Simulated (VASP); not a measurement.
# GaN in VASP: notebook

GaN is run at these levels: PBE+D3(BJ); tasks: single point.

Everything below comes from runs of VASP 6.6.1. Logs are shortened: lines on timing, memory, paths and dates and some standing lists are left out, and cuts for length are marked.

**1. The cell of the first run**

The cell holds a slab with vacuum, 4 atoms: a = 3.207 Å, b = 3.207 Å, c = 17.500 Å, α = 90.00°, β = 90.00°, γ = 120.00°.

**2. Single point, PBE+D3(BJ)**

The input, INCAR:

```
SYSTEM = GaN
PREC = Accurate
ENCUT = 520
EDIFF = 1E-6
ISMEAR = 0
SIGMA = 0.05
LREAL = .False.
LASPH = .True.
NELM = 120
ALGO = Normal
ISIF = 2
LWAVE = .False.
LCHARG = .False.
LDIPOL = .True.
IDIPOL = 3
DIPOL = 0.5 0.5 0.365
GGA = PE
IVDW = 12
NBANDS = 26
GGA_COMPAT = .False.
NELMDL = -8
```

The input, KPOINTS:

```
Automatic mesh
0
Gamma
  9 9 1
  0 0 0
```

The input, POSCAR:

```
GaN
1.0
    3.2066588447      0.0000000000      0.0000000000
   -1.6033294223      2.7770480208      0.0000000000
    0.0000000000      0.0000000000     17.5000000000
Ga N
2 2
Direct
    0.3333333333      0.6666666667      0.2571428571
    0.3333333333      0.6666666667      0.4725714286
    0.6666666667      0.3333333333      0.2571428571
    0.6666666667      0.3333333333      0.4725714286
```

Potentials or basis: VASP PAW PBE potentials, release 64 (Ga_d, N).

Started as:

```
$ cat potpaw_PBE.64/Ga_d/POTCAR potpaw_PBE.64/N/POTCAR > POTCAR
$ mpirun -np 1 vasp_std > vasp.out
```

OUTCAR:

```text
SYSTEM = GaN
   PREC = Accurate
   ENCUT = 520
   EDIFF = 1E-6
   ISMEAR = 0
   LREAL = .False.
   LASPH = .True.
   NELM = 120
   ISIF = 2
   GGA = PE
   IVDW = 12
   NELMDL = -8
 IVDW          = 12

 ion  position               nearest neighbor table
   1  0.333  0.667  0.257-   3 1.85   3 1.85   3 1.85
   2  0.333  0.667  0.473-   4 1.85   4 1.85   4 1.85
   3  0.667  0.333  0.257-   1 1.85   1 1.85   1 1.85
   4  0.667  0.333  0.473-   2 1.85   2 1.85   2 1.85

  LATTYP: Found a hexagonal cell.
 ALAT       =     3.2066588447
 C/A-ratio  =     5.4573937695

  Lattice vectors:

 A1 = (   3.2066588447,   0.0000000000,   0.0000000000)
 A2 = (  -1.6033294223,   2.7770480208,   0.0000000000)
 A3 = (   0.0000000000,   0.0000000000,  17.5000000000)

Analysis of symmetry for initial positions (statically):
=====================================================================
 Subroutine PRICEL returns:
 Original cell was already a primitive cell.

 Routine SETGRP: Setting up the symmetry group for a
 hexagonal supercell.

 Subroutine GETGRP returns: Found 12 space group operations
 (whereof  6 operations were pure point group operations)
 out of a pool of 24 trial point group operations.

The static configuration has the point symmetry C_3v.
 The point group associated with its full space group is D_3h.

Analysis of symmetry for dynamics (positions and initial velocities):
=====================================================================
 Subroutine PRICEL returns:
 Original cell was already a primitive cell.

 Routine SETGRP: Setting up the symmetry group for a
 hexagonal supercell.

 Subroutine GETGRP returns: Found 12 space group operations
 (whereof  6 operations were pure point group operations)
 out of a pool of 24 trial point group operations.

The dynamic configuration has the point symmetry C_3v.
 The point group associated with its full space group is D_3h.

 Subroutine INISYM returns: Found 12 space group operations
 (whereof  6 operations are pure point group operations),
 and found     1 'primitive' translations

----------------------------------------------------------------------------------------

                                     Primitive cell

  volume of cell :     155.8383

  direct lattice vectors                    reciprocal lattice vectors
     3.206658845  0.000000000  0.000000000     0.311851073  0.180047301  0.000000000
    -1.603329422  2.777048021  0.000000000     0.000000000  0.360094601  0.000000000
     0.000000000  0.000000000 17.500000000     0.000000000  0.000000000  0.057142857

  length of vectors
     3.206658845  3.206658845 17.500000000     0.360094601  0.360094601  0.057142857

  position of ions in fractional coordinates (direct lattice)
     0.333333333  0.666666667  0.257142857
     0.333333333  0.666666667  0.472571429
     0.666666667  0.333333333  0.257142857
     0.666666667  0.333333333  0.472571429

  ion indices of the primitive-cell ions
   primitive index   ion index
                 1           1
                 2           2
                 3           3
                 4           4

----------------------------------------------------------------------------------------

 KPOINTS: Automatic mesh

Automatic generation of k-mesh.
 Grid dimensions read from file:
 generate k-points for:    9    9    1

 Generating k-lattice:

  Cartesian coordinates                     Fractional coordinates (reciprocal lattice)
     0.034650119  0.020005256  0.000000000     0.111111111 -0.000000000  0.000000000
     0.000000000  0.040010511  0.000000000     0.000000000  0.111111111  0.000000000
     0.000000000  0.000000000  0.057142857     0.000000000  0.000000000  1.000000000

  Length of vectors
     0.040010511  0.040010511  0.057142857

  Shift w.r.t. Gamma in fractional coordinates (k-lattice)
     0.000000000  0.000000000  0.000000000

 Subroutine IBZKPT returns following result:
 ===========================================

 Found     12 irreducible k-points:

 Following reciprocal coordinates:
            Coordinates               Weight
  0.000000  0.000000  0.000000      1.000000
  0.111111  0.000000  0.000000      6.000000
  0.222222  0.000000  0.000000      6.000000
  0.333333 -0.000000  0.000000      6.000000
  0.444444  0.000000  0.000000      6.000000
  0.111111  0.111111  0.000000      6.000000
  0.222222  0.111111  0.000000     12.000000
  0.333333  0.111111  0.000000     12.000000
  0.444444  0.111111  0.000000      6.000000
  0.222222  0.222222  0.000000      6.000000
  0.333333  0.222222  0.000000     12.000000
  0.333333  0.333333  0.000000      2.000000
   k-points           NKPTS =     12   k-points in BZ     NKDIM =     12   number of bands    NBANDS=     26
   number of dos      NEDOS =    301   number of ions     NIONS =      4
   total plane-waves  NPLWV =  80640
   dimension x,y,z NGX =    24 NGY =   24 NGZ =  140
   dimension x,y,z NGXF=    48 NGYF=   48 NGZF=  280
   ions per type =               2   2
   NGX,Y,Z   is equivalent  to a cutoff of  12.44, 12.44, 13.30 a.u.
   NGXF,Y,Z  is equivalent  to a cutoff of  24.89, 24.89, 26.60 a.u.
 SYSTEM =  GaN
   PREC   = accura    normal or accurate (medium, high low for compatibility)
   ISTART =      0    job   : 0-new  1-cont  2-samecut
   ICHARG =      2    charge: 1-file 2-atom 10-const
   ISPIN  =      1    spin polarized calculation?
   LNONCOLLINEAR =      F non collinear calculations
   LSORBIT =      F    spin-orbit coupling
   LASPH  =      T    aspherical Exc in radial PAW
   ENCUT  =  520.0 eV  38.22 Ry    6.18 a.u.   5.96  5.96 32.54*2*pi/ulx,y,z
   NELM   =    120;   NELMIN=  2; NELMDL= -8     # of ELM steps
   EDIFF  = 0.1E-05   stopping-criterion for ELM
   LREAL  =      F    real-space projection
   EDIFFG = 0.1E-04   stopping-criterion for IOM
   NSW    =      0    number of steps for IOM
   IBRION =     -1    ionic relax: 0-MD 1-quasi-New 2-CG
   NFREE  =      0    steps in history (QN), initial steepest desc. (CG)
   ISIF   =      2    stress and relaxation
   ISYM   =      2    0-nonsym 1-usesym 2-fastsym
   POTIM  = 0.5000    time-step for ionic-motion
   TEBEG  =    0.0;   TEEND  =   0.0 temperature during run
   PSTRESS=    0.0 pullay stress
   NELECT =      36.0000    total number of electrons
   NUPDOWN=      -1.0000    fix difference up-down
   EMIN   =  10.00;   EMAX   =-10.00  energy-range for DOS
   EFERMI =   0.00;   METHOD = LEGACY
   ISMEAR =     0;   SIGMA  =   0.05  broadening in eV -4-tet -1-fermi 0-gaus
   EFERMI_NEDOS =   21; number of points for ismear=-14 and -15
   IALGO  =     38    algorithm
   IMIX   =      4    mixing-type and parameters
     AMIX     =   0.40;   BMIX     =  1.00
     AMIX_MAG =   1.60;   BMIX_MAG =  1.00
  volume/ion in A,a.u.               =      38.96       262.91
  Fermi-wavevector in a.u.,A,eV,Ry     =   1.004502  1.898234 13.728617  1.009025
  Thomas-Fermi vector in A             =   2.137122
   LORBIT       =      0    0 simple, 1 ext, 2 COOP (PROOUT), +10 PAW based schemes
   GGA     = PE    functional components
   LHFCALC =     F    Hartree Fock is set to
   AEXX    =    0.0000 exact exchange contribution
   IVDW    =    12    specifies the selected vdW correction
   LEPSILON=     F    determine dielectric tensor
   LRPA    =     F    only Hartree local field effects (RPA)
 non-spin polarized calculation
 Gauss-broadening in eV      SIGMA  =   0.05
  energy-cutoff  :      520.00
  volume of cell :      155.84
 maximum number of plane-waves:      4254
 NGX is ok and might be reduce to    24
   NGX = 11   NGY = 11   NGZ = 65

 dipolmoment           0.000000      0.000000      0.000021 electrons x Angstroem

 number of electron      35.9999987 magnetization

 dipolmoment           0.000000      0.000000     -0.000002 electrons x Angstroem

 Free energy of the ion-electron system (eV)
  ---------------------------------------------------
  ext. energy  EPLUGINS =         0.00000000
  ---------------------------------------------------
  free energy    TOTEN  =       -22.86569625 eV

  energy without entropy =      -22.86569625  energy(sigma->0) =      -22.86569625

 E-fermi :  -1.8864     XC(G=0):  -4.5019

 val. band max:       -2.1016383691   @ k =   0.3333   0.3333   0.0000
 cond. band min:      -0.4881917481   @ k =   0.0000   0.0000   0.0000
 fundamental gap:      1.6134466210
 Fermi energy:        -1.8863505331

 k-point     1 :       0.0000    0.0000    0.0000
  band No.  band energies     occupation
      1     -17.6071      2.00000
      2     -17.5727      2.00000
      3     -15.6691      2.00000
      4     -15.6691      2.00000
      5     -15.6683      2.00000
      6     -15.6683      2.00000
[... 18 lines left out ...]
     25       5.2721      0.00000
     26       7.3411      0.00000

 k-point     2 :       0.1111    0.0000    0.0000
  band No.  band energies     occupation
      1     -17.5138      2.00000
      2     -17.4816      2.00000
      3     -15.6759      2.00000
      4     -15.6737      2.00000
      5     -15.6347      2.00000
      6     -15.6338      2.00000
[... 18 lines left out ...]
     25       5.3875      0.00000
     26       7.5173      0.00000

 k-point     3 :       0.2222    0.0000    0.0000
  band No.  band energies     occupation
      1     -17.2911      2.00000
      2     -17.2645      2.00000
      3     -15.6749      2.00000
      4     -15.6697      2.00000
      5     -15.5451      2.00000
      6     -15.5445      2.00000
[... 224 lines left out ...]
 k-point    11 :       0.3333    0.2222    0.0000
  band No.  band energies     occupation
      1     -16.9008      2.00000
      2     -16.8835      2.00000
      3     -15.6496      2.00000
      4     -15.6380      2.00000
      5     -15.5386      2.00000
      6     -15.5302      2.00000
[... 18 lines left out ...]
     25       6.7374      0.00000
     26       7.5980      0.00000

 k-point    12 :       0.3333    0.3333    0.0000
  band No.  band energies     occupation
      1     -16.8669      2.00000
      2     -16.8497      2.00000
      3     -15.6552      2.00000
      4     -15.6433      2.00000
      5     -15.5347      2.00000
      6     -15.5268      2.00000
[... 18 lines left out ...]
     25       6.9419      0.00000
     26       7.8396      0.00000

------------------------ aborting loop because EDIFF is reached ----------------------------------------

 vacuum level on the upper side and lower side of the slab       (xc-potential included)        -0.117        -0.120

 Edisp (eV)   -0.50097

 E8    (eV) :    -0.2089

  FORCE on cell =-STRESS in cart. coord.  units (eV):
  Direction    XX          YY          ZZ          XY          YZ          ZX
  --------------------------------------------------------------------------------------
  -------------------------------------------------------------------------------------
  Total      -0.33105    -0.33105     0.15878    -0.00000     0.00000     0.00000
  in kB      -3.40355    -3.40355     1.63246    -0.00000     0.00000     0.00000
  external pressure =       -1.72 kB  Pullay stress =        0.00 kB

 VOLUME and BASIS-vectors are now :
 -----------------------------------------------------------------------------
  energy-cutoff  :      520.00
  volume of cell :      155.84
      direct lattice vectors                 reciprocal lattice vectors
     3.206658845  0.000000000  0.000000000     0.311851073  0.180047301  0.000000000
    -1.603329422  2.777048021  0.000000000     0.000000000  0.360094601  0.000000000
     0.000000000  0.000000000 17.500000000     0.000000000  0.000000000  0.057142857

 POSITION                                       TOTAL-FORCE (eV/Angst)
 -----------------------------------------------------------------------------------
     -0.00000      1.85137      4.50000         0.000000     -0.000000      0.011305
     -0.00000      1.85137      8.27000         0.000000     -0.000000     -0.011305
      1.60333      0.92568      4.50000        -0.000000      0.000000     -0.062412
      1.60333      0.92568      8.27000         0.000000      0.000000      0.062412
 -----------------------------------------------------------------------------------
    total drift:                                0.000012     -0.000007     -0.000349

  FREE ENERGIE OF THE ION-ELECTRON SYSTEM (eV)
  ---------------------------------------------------
  free  energy   TOTEN  =       -23.3666689091 eV

  energy  without entropy=      -23.3666689091  energy(sigma->0) =      -23.36666891

 vacuum level on the upper side and lower side of the slab         2.916         2.914
```

Wall time 70 s (1 thread of Intel Xeon (Emerald Rapids), shared host); peak memory 0.27 GiB.

What came out:

```
Free energy                : -23.3667 eV
Largest force              : 0.062 eV/Å
Band gap on the k mesh     : 1.61 eV (least direct gap 2.10 eV)
Dispersion energy per atom : -0.125 eV
```

Forces in eV/Å, atoms in the order of the input:
```
Ga   0.000  0.000  0.011
Ga   0.000  0.000 -0.011
N    0.000  0.000 -0.062
N    0.000  0.000  0.062
```

Levels at points of the mesh, in eV from the valence-band top:
```
           k point  band 14  band 15  band 16  band 17  band 18  band 19  band 20  band 21  band 22  band 23
(0.00, 0.00, 0.00)    -2.33    -0.52    -0.52    -0.49    -0.49     1.61     2.64     4.62     5.01     5.83
```

[end of part 1 of 2]
